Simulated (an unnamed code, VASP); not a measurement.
**CsZn4Mo: VASP beside the unnamed code**

INCAR

```
PREC = Accurate ; ENCUT = 600
EDIFF = 1E-6 ; ISMEAR = 0
SIGMA = 0.1 ; LREAL = False
LASPH = True ; NELM = 60
ALGO = Fast ; ISIF = 3
LWAVE = False ; LCHARG = False
GGA = PE ; IBRION = 2
NSW = 90 ; EDIFFG = -0.04
```

File KPOINTS:

```
Automatic mesh
0
Gamma
  4 4 4
```

File POSCAR:

```
CsZn4Mo
1.0
    4.2318246500      0.0000000000      0.0000000000
    0.0000000000      4.2318246500      0.0000000000
    0.0000000000      0.0000000000      6.9313004700
Cs Zn Mo
1 4 1
Direct
    0.0000000000      0.0000000000      0.0000000000
    0.5000000000      0.5000000000      0.7959481500
    0.5000000000      0.5000000000      0.2040518500
    0.5000000000      0.0000000000      0.5000000000
    0.0000000000      0.5000000000      0.5000000000
    0.5000000000      0.5000000000      0.5000000000
```

Input for the unnamed code:

```yaml
crystal:
  lattice:
    - [4.23182465, 0.0, 0.0]
    - [0.0, 4.23182465, 0.0]
    - [0.0, 0.0, 6.93130047]
  atoms:
    - { symbol: Cs, position: [0.0, 0.0, 0.0] }
    - { symbol: Zn, position: [0.5, 0.5, 0.79594815] }
    - { symbol: Zn, position: [0.5, 0.5, 0.20405185] }
    - { symbol: Zn, position: [0.5, 0.0, 0.5] }
    - { symbol: Zn, position: [0.0, 0.5, 0.5] }
    - { symbol: Mo, position: [0.5, 0.5, 0.5] }
basis:
  ecutwfc: 420
kpoints:
  mp_grid: { grid: [4, 4, 4] }
hamiltonian:
  xc: pbe
scf:
  occupations: { method: gaussian, width: 0.1 }
  lower_state_search: "off"
output:
  forces: true
  stress: true
  eigenvalues: true
relax:
  adjacent_minimum: "off"
  f_tol: 0.04
  max_steps: 70
  cell: { stress_tol: 0.4 }
```

Change from the starting cell: species swapped into the RbFeF4 type (P4/mmm, No. 123).

Alike in both runs: task relaxation of cell and atoms; functional PBE; k mesh 4 × 4 × 4; occupations gaussian, width 0.1 eV; no spin polarisation.

```csv
,VASP,unnamed code
version,VASP 6.6.1,unnamed code
potentials or method,"VASP PAW PBE potentials, release 64 (Cs_sv, Zn, Mo_sv)","scalar-relativistic, plane waves, PAW"
plane-wave cutoff (eV),600,420
valence electrons in the cell,71,71
```

|  | VASP | unnamed code | unnamed code less VASP |
| --- | --- | --- | --- |
| gap on the k mesh at the Fermi level, each at its own relaxed structure (eV) | none | none | - |
| relaxed volume (Å³/atom) | 31.49 | 31.67 | +0.185 |
| relaxed length of the cell vector where the two differ most in proportion (Å) | 5.068 | 5.086 | +0.0184 |

A gap of «none» marks a metal or a gap that the smearing closes.

The k mesh is coarse, so the values compare programs but aren't converged. Neither program's run includes spin-orbit coupling. Noted on VASP's run: the volume moved by over 15 %.

Run times:

|  | VASP | unnamed code |
| --- | --- | --- |
| wall time | not given | 207 s |
| run on | 1 core | 1 thread |
| processor | virtual AMD Turin | Arm Neoverse N1 |
| launch command | `mpirun -np 1 vasp_std > vasp.out` | `dft run input.yaml --threads 1 --pin off --max-ram 2560MiB --backend cpu --events-out ev --progress --plain --runs-dir out` |

Each run was timed once on a host shared with other jobs, which can slow it. The unnamed code's time covers its whole relaxation, of 11 steps. The unnamed code was a development build.
